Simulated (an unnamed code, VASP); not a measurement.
# SiO2: VASP beside the unnamed code

```xyz
12
Lattice="-4.4553 4.4553 2.6074 4.4553 -4.4553 2.6074 4.3730 4.5377 -2.5592" Properties=species:S:1:pos:R:3 pbc="T T T"
Si    1.5761    1.5765    0.0225
Si   -2.8507    2.9086    2.6074
Si    2.8507   -2.9086    2.6074
Si    2.7969    2.9612    2.6330
O     2.1865    2.2688    1.3278
O     2.2277   -2.2277    1.3037
O    -2.2277    2.2277    1.3037
O     2.1865    2.2688   -1.2796
O     1.9616    0.0182    0.0146
O    -0.0663    7.2397    0.0337
O    -0.0161    1.7533    0.0145
O     6.8667    0.0641    0.0336
```

Alike in both runs: task single point; functional LDA; k mesh 6 × 6 × 6; occupations gaussian, width 0.02 eV; no spin polarisation.

```csv
,VASP,unnamed code
version,VASP 6.6.1,unnamed code
potentials or method,"VASP PAW LDA potentials, release 64 (Si, O), cutoff 520 eV","scalar-relativistic, plane waves, PAW"
valence electrons in the cell,64,64
```

|  | VASP | unnamed code | unnamed code less VASP |
| --- | --- | --- | --- |
| gap on the k mesh at the Fermi level (eV) | 5.33 | 5.33 | +0.006 |
| least direct gap on the mesh (eV) | 5.33 | 5.34 | +0.006 |
| pressure (GPa) | 0.1 | -0.4 | -0.43 |
| traceless stress, the component that is largest in VASP (GPa) | -0.26 | -0.26 | 0.000 |
| rms of the force components (eV/Å) | 0.011 | 0.001 | -0.0099 |

LDA's correlation is that of Perdew and Zunger in VASP and of Perdew and Wang (1992) in the unnamed code. Atom by atom the forces differ by 0.010 eV/Å (rms over components).

Run times:

|  | VASP | unnamed code |
| --- | --- | --- |
| wall time | not given | 57 s |
| run on | 1 core | 2 threads |
| processor | virtual AMD Turin | Intel Xeon Platinum 8488C (Sapphire Rapids) |
| launch command | `mpirun -np 1 vasp_std > vasp.out` | `dft run input.yaml --threads 2 --pin off --max-ram 5120MiB --backend cpu --events-out ev --progress --plain --runs-dir out` |

Each time is that of a single run on a shared host, so it is rough. A time includes anything else that the run computed. The unnamed code was a development build.
